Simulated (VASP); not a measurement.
# Nb: single point with revPBE

The system is Nb.

```xyz
3
Lattice="4.7691 0.0000 0.0000 -2.3846 4.1302 0.0000 0.0000 0.0000 2.6250" Properties=species:S:1:pos:R:3 pbc="T T T"
Nb    2.3846    4.1302    0.0000
Nb    0.0000    2.7535    1.3125
Nb    2.3846    1.3767    1.3125
```

This isn't the form of Nb at room conditions, which is bcc.

* Program: VASP 6.6.1
* Task: single point
* Functional: revPBE
* Potentials or basis: VASP PAW PBE potentials, release 64 (Nb_sv)
* Cutoff: 520 eV
* k mesh: 9 × 9 × 13
* Occupations: fermi-dirac, width 0.1 eV
* Spin: no spin polarisation
* Dipole correction: no
* Further INCAR settings: ALGO = Normal; EDIFF = 1e-06; NBANDS = 26

```yaml
Pressure: 15.1 GPa
Band_gap_on_the_k_mesh: zero (an odd number of electrons rules out a gap without spin polarisation)
```

Stress tensor (GPa, compression positive):
```
14.88  0.00  0.00
 0.00 14.88  0.00
 0.00  0.00 15.61
```

Levels at points of the mesh, in eV from the Fermi level:
```csv
k point,band 18,band 19,band 20,band 21,band 22,band 23
"(0.00, 0.00, 0.00)",-1.22,-1.22,-1.07,0.62,0.62,3.10
```

Wall time 44 s on 1 thread of Intel(R) Xeon(R) 6975P-C (Granite Rapids), on a shared host, peak memory 0.22 GiB.

Caveat: the cell stands under pressure; the PAW data sets were made with another functional, which shifts forces and pressure a little.
